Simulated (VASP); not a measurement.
Write the native input for VASP 6.6.1 that does the following.

- Task: electric field gradients
- Functional: LDA
- Potentials or basis: VASP PAW LDA potentials, release 64 (Al, Au)
- Cutoff: 400 eV
- k mesh: 11 × 11 × 11
- Occupations: fermi-dirac, width 0.05 eV
- Spin: no spin polarisation
- Dipole correction: no
- Further INCAR settings: ALGO = Normal; EDIFF = 1e-08; NBANDS = 16

The structure of Al2Au lies in POSCAR:

```
Al2Au
1.0
    0.0000000000      3.0394782115      3.0394782115
    3.0394782115      0.0000000000      3.0394782115
    3.0394782115      3.0394782115      0.0000000000
Al Au
2 1
Direct
    0.2500000000      0.2500000000      0.2500000000
    0.7500000000      0.7500000000      0.7500000000
    0.0000000000      0.0000000000      0.0000000000
```

The input as run:

INCAR

```
SYSTEM = Al2Au
ALGO     = Normal         ! electronic algorithm
EDIFF    = 1E-8           ! SCF threshold, eV
ENCUT    = 400            ! plane-wave cutoff, eV
GGA      = CA             ! functional
GGA_COMPAT= .FALSE.      
ISIF     = 2              ! what is computed and relaxed
ISMEAR   = -1             ! smearing method
LASPH    = .TRUE.         ! aspherical terms in the spheres
LCHARG   = .FALSE.        ! write CHGCAR
LEFG     = .TRUE.       
LREAL    = .FALSE.        ! projectors in reciprocal space
LWAVE    = .FALSE.        ! write WAVECAR
NBANDS   = 16             ! bands
NELM     = 120            ! most SCF steps
PREC     = Accurate       ! precision mode
SIGMA    = 0.05           ! smearing width, eV
```

KPOINTS

```
k-points
0
G
  11 11 11
  0 0 0
```

Potentials or basis: VASP PAW LDA potentials, release 64 (Al, Au).

Command:

```console
$ cat potpaw_LDA.64/Al/POTCAR potpaw_LDA.64/Au/POTCAR > POTCAR
$ mpirun -np 1 vasp_std > vasp.out
```

It gave:

```
Pressure                                : -6.2 GPa
Band gap on the k mesh                  : zero (an odd number of electrons rules out a gap without spin polarisation)
Largest electric field gradient by atom : under 0.05 V/Å² on every atom
```

Caveat: the cell stands under tension; spin-orbit coupling is left out, which moves the levels of the heavy elements.

It took 34 s on 1 thread of Intel Xeon 8481C, with other jobs on the host, peak memory 0.16 GiB.
